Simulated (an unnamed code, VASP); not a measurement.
**Si2GeC3 in VASP and in the unnamed code**

```
Si Ge C
1.0
     3.14359    0.00000    0.00000
    -1.57179    2.72242    0.00000
     0.00000    0.00000   15.50788
Si Ge C
4 2 6
Cartesian
  0.0000 1.8149 5.1691
  0.0000 1.8149 10.3960
  1.5718 0.9075 2.6420
  1.5718 0.9075 12.9231
  0.0000 1.8149 0.0203
  1.5718 0.9075 7.7743
  0.0000 1.8149 2.0311
  0.0000 1.8149 7.0649
  0.0000 1.8149 12.3049
  1.5718 0.9075 4.5510
  1.5718 0.9075 9.7850
  1.5718 0.9075 14.8188
```

Alike in both runs: functional PBE; k mesh 12 × 12 × 2; occupations gaussian, width 0.02 eV; no spin polarisation.

The unnamed code relaxed the structure, and its values are those at the end. VASP's run is a single point on that final structure, the one shown.

|  | VASP | unnamed code |
| --- | --- | --- |
| version | VASP 6.6.1 | unnamed code |
| potentials or method | VASP PAW PBE potentials, release 64 (Si, Ge_d, C), cutoff 520 eV | scalar-relativistic, plane waves, PAW |
| valence electrons in the cell | 68 | 68 |

|  | VASP | unnamed code | unnamed code less VASP |
| --- | --- | --- | --- |
| gap on the k mesh at the Fermi level (eV) | 2.26 | 2.26 | +0.002 |
| least direct gap on the mesh (eV) | 3.64 | 3.64 | 0.000 |
| pressure (GPa) | -0.1 | 0.0 | +0.12 |
| rms of the force components (eV/Å) | 0.007 | 0.002 | -0.0046 |

Time and hardware:

|  | VASP | unnamed code |
| --- | --- | --- |
| wall time | not given | 106 s |
| run on | 1 core | 1 thread |
| processor | Intel Xeon 6975P-C (Granite Rapids) | Arm Neoverse V1 |
| launch command | `mpirun -np 1 vasp_std > vasp.out` | `dft run input.yaml --threads 1 --pin off --max-ram 2560MiB --backend cpu --events-out ev --progress --plain --runs-dir out` |

Each run was timed once on a shared host, so it is rough. The unnamed code's time covers its whole relaxation, of 4 steps. The unnamed code was a development build. These times show the scale of the cost.
